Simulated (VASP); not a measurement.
A run of VASP 6.6.1 is set up as follows.

The input INCAR:

```
PREC = Accurate
ENCUT = 600
EDIFF = 1E-8
ISMEAR = -1
SIGMA = 0.05
LREAL = F
LASPH = T
NELM = 100
ALGO = Fast
ISIF = 3
LWAVE = F
LCHARG = F
GGA = PS
NBANDS = 13
IBRION = 6
NFREE = 2
POTIM = 0.015
NSW = 1
```

The input KPOINTS:

```
regular mesh
0
Gamma
  8 8 8
```

The input POSCAR:

```
Sn
1.0
   -1.8946518192      1.8946518192      1.8946518192
    1.8946518192     -1.8946518192      1.8946518192
    1.8946518192      1.8946518192     -1.8946518192
Sn
1
Direct
    0.0000000000      0.0000000000      0.0000000000
```

Potentials or basis: VASP PAW PBE potentials, release 64 (Sn_d).

The run is started by

```sh
$ cat potpaw_PBE.64/Sn_d/POTCAR > POTCAR
$ mpirun -np 1 vasp_std > vasp.out
```

(1) Predict the elastic constants C11, C12, C44.

(2) What does it give for the Voigt bulk modulus?

Results:

(1) 12, 55, 1 GPa.

(2) 40 GPa.

Note on the elastic constants: the cell is under a tension of 1.7 GPa (a pressure of −1.7 GPa), the mean of the first three numbers on OUTCAR's first "in kB" line. VASP's IBRION = 6 tables leave the pressure out of the nine constants of the upper-left block (C11, C12, …, C33). This is a convention, and it matters only for a stressed cell: the moduli and the test of stability need the slopes of stress against strain, which include it. So 1.7 GPa was taken from those nine, and the others, such as C44, are unchanged. That makes C11 12 GPa in place of 14, and the Voigt bulk modulus 40 GPa in place of 42.

Caveat: the cell is under stress, which shifts elastic constants; the elastic tensor has a negative eigenvalue, so either the cell is unstable as it stands or the mesh is too thin; the PAW data sets were made with another functional, which shifts forces and pressure a little.

Timing: the PBEsol elastic-constant run behind this took 11 min of wall time on one MPI rank of Intel Xeon 6975P-C. The host was shared, so the time is rough.
